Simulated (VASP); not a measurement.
SnTe3, 4 atoms in the cell. Symmetry: Fm-3m, No. 225, cubic system. The conventional cell has a = 7.722 Å, b = 7.722 Å, c = 7.722 Å, α = 90.00°, β = 90.00°, γ = 90.00°. Sn (site symmetry m-3m) has 14 Te at 3.34 to 3.86 Å within 4.4 Å. Te (site symmetry -43m) has 4 Sn at 3.34 Å and 10 Te at 3.34 to 3.86 Å within 4.4 Å. Within 4.4 Å of Te (site symmetry m-3m) lie 8 Te at 3.34 Å and 6 Sn at 3.86 Å. 

* Program: VASP 6.6.1
* Task: single point
* Functional: PBE
* Potentials or basis: VASP PAW PBE potentials, release 64 (Sn_d, Te)
* Cutoff: 520 eV
* k mesh: 4 × 4 × 4
* Occupations: gaussian, width 0.1 eV
* Spin: no spin polarisation
* Dipole correction: no
* Further INCAR settings: ALGO = Normal; EDIFF = 1e-06; NBANDS = 24

Potentials or basis: VASP PAW PBE potentials, release 64 (Sn_d, Te).

Launch:

```bash
$ cat potpaw_PBE.64/Sn_d/POTCAR potpaw_PBE.64/Te/POTCAR > POTCAR
$ mpirun -np 1 vasp_std > vasp.out
```

Hardware: 1 thread of Intel(R) Xeon(R) 6975P-C (Granite Rapids), on a shared host.

Estimate the wall time of this run.

It took 16 s on 1 thread of Intel(R) Xeon(R) 6975P-C (Granite Rapids) (shared host), peak memory 0.25 GiB. Counts: scf iterations 12, k points 8.
